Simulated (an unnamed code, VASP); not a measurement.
## HC6: VASP beside the unnamed code

File INCAR:

```
SYSTEM = HC6
PREC = Accurate
ENCUT = 520
EDIFF = 1E-7
ISMEAR = 0
SIGMA = 0.1
LREAL = .False.
LASPH = .True.
NELM = 80
ALGO = Fast
ISIF = 2
LWAVE = .False.
LCHARG = .False.
LDIPOL = .True.
IDIPOL = 3
DIPOL = 0.5 0.5 0.301
GGA = CA
NBANDS = 38
```

KPOINTS

```
Automatic mesh
0
Gamma
  6 3 1
  0 0 0
```

POSCAR

```
HC6
1.0
    4.8889075235      0.0000000000      0.0000000000
   -1.2222268809      8.7842777898      0.0000000000
    0.0000000000      0.0000000000     22.7472999250
C H
12 2
Direct
    0.0193593843      0.0774375370      0.1758450459
    0.5193593842      0.0774375370      0.1758450459
    0.2741992303      0.0967969212      0.2059521363
    0.7741992303      0.0967969212      0.2059521363
    0.2838789224      0.1355156897      0.2661663168
    0.7838789224      0.1355156897      0.2661663168
    0.0386178296      0.1544718076      0.2954947895
    0.5386178296      0.1544718076      0.2954947895
    0.0488209147      0.1952857701      0.3583563417
    0.5488209147      0.1952857701      0.3583563417
    0.3031079910      0.2124325380      0.3845423393
    0.8031079910      0.2124325380      0.3845423393
    0.0488209147      0.1530031838      0.4183925106
    0.0488209147      0.2375683564      0.4183925106
```

Input for the unnamed code:

```yaml
crystal:
  lattice:
    - [4.8889075235, 0.0, 0.0]
    - [-1.2222268809, 8.7842777898, 0.0]
    - [0.0, 0.0, 22.747299925]
  atoms:
    - { symbol: C, position: [0.0193593843, 0.077437537, 0.1758450459] }
    - { symbol: C, position: [0.5193593842, 0.077437537, 0.1758450459] }
    - { symbol: C, position: [0.2741992303, 0.0967969212, 0.2059521363] }
    - { symbol: C, position: [0.7741992303, 0.0967969212, 0.2059521363] }
    - { symbol: C, position: [0.2838789224, 0.1355156897, 0.2661663168] }
    - { symbol: C, position: [0.7838789224, 0.1355156897, 0.2661663168] }
    - { symbol: C, position: [0.0386178296, 0.1544718076, 0.2954947895] }
    - { symbol: C, position: [0.5386178296, 0.1544718076, 0.2954947895] }
    - { symbol: C, position: [0.0488209147, 0.1952857701, 0.3583563417] }
    - { symbol: C, position: [0.5488209147, 0.1952857701, 0.3583563417] }
    - { symbol: C, position: [0.303107991, 0.212432538, 0.3845423393] }
    - { symbol: C, position: [0.803107991, 0.212432538, 0.3845423393] }
    - { symbol: H, position: [0.0488209147, 0.1530031838, 0.4183925106] }
    - { symbol: H, position: [0.0488209147, 0.2375683564, 0.4183925106] }
basis:
  ecutwfc: 420
kpoints:
  mp_grid: { grid: [6, 3, 1] }
hamiltonian:
  xc: lda
  pseudopotentials: { kind: paw, paw: { folder: soft_1 } }
scf:
  occupations: { method: gaussian, width: 0.1 }
output:
  forces: true
  eigenvalues: true
  write_density: true
  write_potential: true
  elf: true
  volumetric_format: npy
efield:
  axis: 3
  dipole_correction: true
  ramp_width: 0.04
```

Alike in both runs: task single point; functional LDA; k mesh 6 × 3 × 1; occupations gaussian, width 0.1 eV; no spin polarisation.

```csv
,VASP,unnamed code
version,VASP 6.6.1,unnamed code
potentials or method,"VASP PAW LDA potentials, release 64 (C, H)","scalar-relativistic, plane waves, PAW"
plane-wave cutoff (eV),520,420
valence electrons in the cell,50,50
```

The unnamed code gave:

| Item | Value |
| --- | --- |
| gap on the k mesh at the Fermi level (eV) | none |
| rms of the force components (eV/Å) | 2.501 |

What did VASP give for the same quantities?

gap on the k mesh at the Fermi level (eV): none; rms of the force components (eV/Å): 2.499.

The unnamed code warns that its potentials were made for another functional, while VASP's fit it. LDA's correlation is that of Perdew and Zunger in VASP and of Perdew and Wang (1992) in the unnamed code. Atom by atom the forces differ by 0.026 eV/Å (rms over components). A gap of «none» marks a metal or a gap that the smearing closes. The unnamed code's warnings: xc potential rough in thin density.

Time and hardware:

- unnamed code: 117 s of wall time on 1 thread of an Arm Neoverse N1, started by `dft run input.yaml --threads 1 --pin off --max-ram 3072MiB --backend cpu --events-out ev --progress --plain --runs-dir out`.

Each time is that of a single run on a host shared with other jobs, which can slow it. A run may also have computed things that aren't shown. The unnamed code was a development build.
